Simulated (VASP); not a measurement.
# ScAlN2 (P3m1) in VASP: single point with PBE

Aim: the single point of ScAlN2 with PBE.

Program: VASP 6.6.1. These are calculated values, not measurements. Logs are shortened: lines on timing, memory, paths and dates and some standing lists are left out, and cuts for length are marked.

### 1 The cell of the first run

Symmetry: P3m1, No. 156, trigonal system. The conventional cell has a = 3.176 Å, b = 3.176 Å, c = 5.252 Å, α = 90.00°, β = 90.00°, γ = 120.00°. Sc (site symmetry 3m) has 6 N at 2.07 to 2.50 Å within 2.7 Å. Within 2.4 Å of Al (site symmetry 3m) lie 4 N at 1.83 to 1.99 Å. N (site symmetry 3m) has 1 Al at 1.83 Å and 3 Sc at 2.07 Å within 2.4 Å. Within 2.6 Å of N (site symmetry 3m) lie 3 Al at 1.99 Å and 3 Sc at 2.50 Å.

### 2 Single point, PBE

File INCAR:

```
ALGO = Normal ; EDIFF = 1E-6
ENCUT = 600 ; GGA = PE
GGA_COMPAT = F ; ISIF = 2
ISMEAR = 0 ; LASPH = T
LCHARG = F ; LREAL = F
LWAVE = F ; NBANDS = 20
NELM = 120 ; PREC = Accurate
SIGMA = 0.02
```

File KPOINTS:

```
k-points
0
Gamma
  12 12 4
```

File POSCAR:

```
ScAlN2
1.0
    3.1760327718      0.0000000000      0.0000000000
   -1.5880163859      2.7505250636      0.0000000000
    0.0000000000      0.0000000000      5.2521092395
Sc Al N
1 1 2
Direct
    0.0000000000      0.0000000000      0.0554627982
    0.3333333333      0.6666666667      0.5850420330
    0.3333333333      0.6666666667      0.2363697824
    0.6666666667      0.3333333333      0.7331253864
```

Potentials or basis: VASP PAW PBE potentials, release 64 (Sc_sv, Al, N).

On the command line:

```console
cat potpaw_PBE.64/Sc_sv/POTCAR potpaw_PBE.64/Al/POTCAR potpaw_PBE.64/N/POTCAR > POTCAR
mpirun -np 1 vasp_std > vasp.out
```

OUTCAR:

```text
EDIFF = 1E-6
   ENCUT = 600
   GGA = PE
   ISIF = 2
   ISMEAR = 0
   LASPH = T
   LREAL = F
   NELM = 120
   PREC = Accurate

 ion  position               nearest neighbor table
   1  0.000  0.000  0.055-   3 2.07   3 2.07   3 2.07   4 2.50   4 2.50   4 2.50   2 3.08   2 3.08
                             2 3.08   2 3.33   2 3.33   2 3.33
   2  0.333  0.667  0.585-   3 1.83   4 1.99   4 1.99   4 1.99   1 3.08   1 3.08   1 3.08   1 3.33
                             1 3.33   1 3.33
   3  0.333  0.667  0.236-   2 1.83   1 2.07   1 2.07   1 2.07
   4  0.667  0.333  0.733-   2 1.99   2 1.99   2 1.99   1 2.50   1 2.50   1 2.50

  LATTYP: Found a hexagonal cell.
 ALAT       =     3.1760327718
 C/A-ratio  =     1.6536697247

  Lattice vectors:

 A1 = (   3.1760327718,   0.0000000000,   0.0000000000)
 A2 = (  -1.5880163859,   2.7505250636,   0.0000000000)
 A3 = (   0.0000000000,   0.0000000000,   5.2521092395)

Analysis of symmetry for initial positions (statically):
=====================================================================
 Subroutine PRICEL returns:
 Original cell was already a primitive cell.

 Routine SETGRP: Setting up the symmetry group for a
 hexagonal supercell.

 Subroutine GETGRP returns: Found  6 space group operations
 (whereof  6 operations were pure point group operations)
 out of a pool of 24 trial point group operations.

The static configuration has the point symmetry C_3v.

Analysis of symmetry for dynamics (positions and initial velocities):
=====================================================================
 Subroutine PRICEL returns:
 Original cell was already a primitive cell.

 Routine SETGRP: Setting up the symmetry group for a
 hexagonal supercell.

 Subroutine GETGRP returns: Found  6 space group operations
 (whereof  6 operations were pure point group operations)
 out of a pool of 24 trial point group operations.

The dynamic configuration has the point symmetry C_3v.

 Subroutine INISYM returns: Found  6 space group operations
 (whereof  6 operations are pure point group operations),
 and found     1 'primitive' translations

----------------------------------------------------------------------------------------

                                     Primitive cell

  volume of cell :      45.8812

[... 90 lines left out ...]
   ENCUT  =  600.0 eV  44.10 Ry    6.64 a.u.   6.34  6.34 10.49*2*pi/ulx,y,z
   NELM   =    120;   NELMIN=  2; NELMDL= -5     # of ELM steps
   EDIFF  = 0.1E-05   stopping-criterion for ELM
   LREAL  =      F    real-space projection
   EDIFFG = 0.1E-04   stopping-criterion for IOM
   NSW    =      0    number of steps for IOM
   IBRION =     -1    ionic relax: 0-MD 1-quasi-New 2-CG
   NFREE  =      0    steps in history (QN), initial steepest desc. (CG)
   ISIF   =      2    stress and relaxation
   ISYM   =      2    0-nonsym 1-usesym 2-fastsym
   POTIM  = 0.5000    time-step for ionic-motion
   TEBEG  =    0.0;   TEEND  =   0.0 temperature during run
   PSTRESS=    0.0 pullay stress
   NELECT =      24.0000    total number of electrons
   NUPDOWN=      -1.0000    fix difference up-down
   EMIN   =  10.00;   EMAX   =-10.00  energy-range for DOS
   EFERMI =   0.00;   METHOD = LEGACY
   ISMEAR =     0;   SIGMA  =   0.02  broadening in eV -4-tet -1-fermi 0-gaus
   EFERMI_NEDOS =   21; number of points for ismear=-14 and -15
   IALGO  =     38    algorithm
   IMIX   =      4    mixing-type and parameters
     AMIX     =   0.40;   BMIX     =  1.00
     AMIX_MAG =   1.60;   BMIX_MAG =  1.00
  volume/ion in A,a.u.               =      11.47        77.41
  Fermi-wavevector in a.u.,A,eV,Ry     =   1.319068  2.492677 23.673321  1.739940
  Thomas-Fermi vector in A             =   2.448993
   LORBIT       =      0    0 simple, 1 ext, 2 COOP (PROOUT), +10 PAW based schemes
   GGA     = PE    functional components
   LHFCALC =     F    Hartree Fock is set to
   AEXX    =    0.0000 exact exchange contribution
   IVDW    =     0    specifies the selected vdW correction
   LEPSILON=     F    determine dielectric tensor
   LRPA    =     F    only Hartree local field effects (RPA)
 non-spin polarized calculation
 Gauss-broadening in eV      SIGMA  =   0.02
  energy-cutoff  :      600.00
  volume of cell :       45.88
 maximum number of plane-waves:      1551
 NGX is ok and might be reduce to    28
   NGX = 13   NGY = 13   NGZ = 21

 number of electron      24.0000000 magnetization

 Free energy of the ion-electron system (eV)
  ---------------------------------------------------
  ext. energy  EPLUGINS =         0.00000000
  ---------------------------------------------------
  free energy    TOTEN  =       -32.48481576 eV

  energy without entropy =      -32.48481576  energy(sigma->0) =      -32.48481576

 E-fermi :   5.0554     XC(G=0): -11.1738

 val. band max:        4.9609903690   @ k =   0.0000   0.0000   0.0000
 cond. band min:       7.8043678968   @ k =   0.5000  -0.0000   0.0000
 fundamental gap:      2.8433775278
 Fermi energy:         5.0554135509

 k-point     1 :       0.0000    0.0000    0.0000
  band No.  band energies     occupation
      1     -42.1822      2.00000
      2     -20.9918      2.00000
      3     -20.6137      2.00000
      4     -20.6137      2.00000
      5      -9.2935      2.00000
      6      -6.8704      2.00000
[... 541 lines left out ...]
     19      13.1818      0.00000
     20      15.3187      0.00000

 [... further k-points ...]

------------------------ aborting loop because EDIFF is reached ----------------------------------------

  FORCE on cell =-STRESS in cart. coord.  units (eV):
  Direction    XX          YY          ZZ          XY          YZ          ZX
  --------------------------------------------------------------------------------------
  -------------------------------------------------------------------------------------
  Total        0.0902037      0.0902037      0.0712439      0.0000000      0.0000000      0.0000000
  in kB        3.1499261      3.1499261      2.4878486      0.0000000      0.0000000      0.0000000
  external PRESSURE =       2.9292336 kB  Pullay stress =       0.0000000 kB

 VOLUME and BASIS-vectors are now :
 -----------------------------------------------------------------------------
  energy-cutoff  :      600.00
  volume of cell :       45.88
      direct lattice vectors                 reciprocal lattice vectors
     3.176032772  0.000000000  0.000000000     0.314858212  0.181783473  0.000000000
    -1.588016386  2.750525064  0.000000000     0.000000000  0.363566947  0.000000000
     0.000000000  0.000000000  5.252109240     0.000000000  0.000000000  0.190399696

 POSITION                                       TOTAL-FORCE (eV/Angst)
 -----------------------------------------------------------------------------------
      0.00000      0.00000      0.29130         0.000000     -0.000000     -0.060813
     -0.00000      1.83368      3.07270         0.000000     -0.000000      0.006181
     -0.00000      1.83368      1.24144        -0.000000     -0.000000      0.089713
      1.58802      0.91684      3.85045         0.000000      0.000000     -0.035081
 -----------------------------------------------------------------------------------
    total drift:                                0.000000      0.000000     -0.000814

  FREE ENERGIE OF THE ION-ELECTRON SYSTEM (eV)
  ---------------------------------------------------
  free  energy   TOTEN  =       -32.4848157560 eV

  energy  without entropy=      -32.4848157560  energy(sigma->0) =      -32.48481576
```

Wall time 90 s (1 thread of AMD EPYC (Zen 3), shared host); peak memory 0.2 GiB.

What came out:

```
Free energy            : -32.4848 eV
Pressure               : 0.3 GPa
Largest force          : 0.090 eV/Å
Band gap on the k mesh : 2.84 eV (least direct gap 3.27 eV)
```

Forces on the atoms (eV/Å):
```
Sc   0.000  0.000 -0.061
Al   0.000  0.000  0.006
N    0.000  0.000  0.090
N    0.000  0.000 -0.035
```

A k mesh can miss the band edges.
